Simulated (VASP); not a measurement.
A run of VASP 6.6.1:

Contents of POSCAR:

```
Li
1.0
    1.7296473779     -2.4204399388     -0.0465836325
    1.7296473779      2.4204399388     -0.0465836325
   -1.6697199547      0.0000000000      2.4647053725
Li
1
Direct
    0.5000000000      0.5000000000      0.5000000000
```

INCAR.step1

```
PREC = Accurate
ENCUT = 520
ISMEAR = 0
SIGMA = 0.1
LREAL = False
LASPH = True
NELM = 100
NBANDS = 8
GGA = PE
ALGO = Normal
EDIFF = 1E-4
LWAVE = True
LCHARG = False
```

Contents of INCAR.step2:

```
PREC = Accurate
ENCUT = 520
EDIFF = 1E-6
ISMEAR = 0
SIGMA = 0.1
LREAL = False
LASPH = True
NELM = 100
ALGO = Normal
ISIF = 2
LWAVE = False
LCHARG = False
METAGGA = R2SCAN
LMIXTAU = True
NBANDS = 8
ISTART = 1
```

The input KPOINTS:

```
regular mesh
0
Gamma
  22 22 22
```

Potentials or basis: VASP PAW PBE potentials, release 64 (Li_sv).

Launch:

```bash
$ cat potpaw_PBE.64/Li_sv/POTCAR > POTCAR
$ cp INCAR.step1 INCAR
$ mpirun -np 1 vasp_std > vasp.out
$ cp INCAR.step2 INCAR
$ mpirun -np 1 vasp_std > vasp.out
```

Hardware: 1 thread of Intel(R) Xeon(R) 6975P-C (Granite Rapids) (shared host).

Task: Estimate the wall time of this run.

Result: It took 5.9 min on 1 thread of Intel(R) Xeon(R) 6975P-C (Granite Rapids), with other jobs on the host, peak memory 0.43 GiB. Counts: k points 2796.
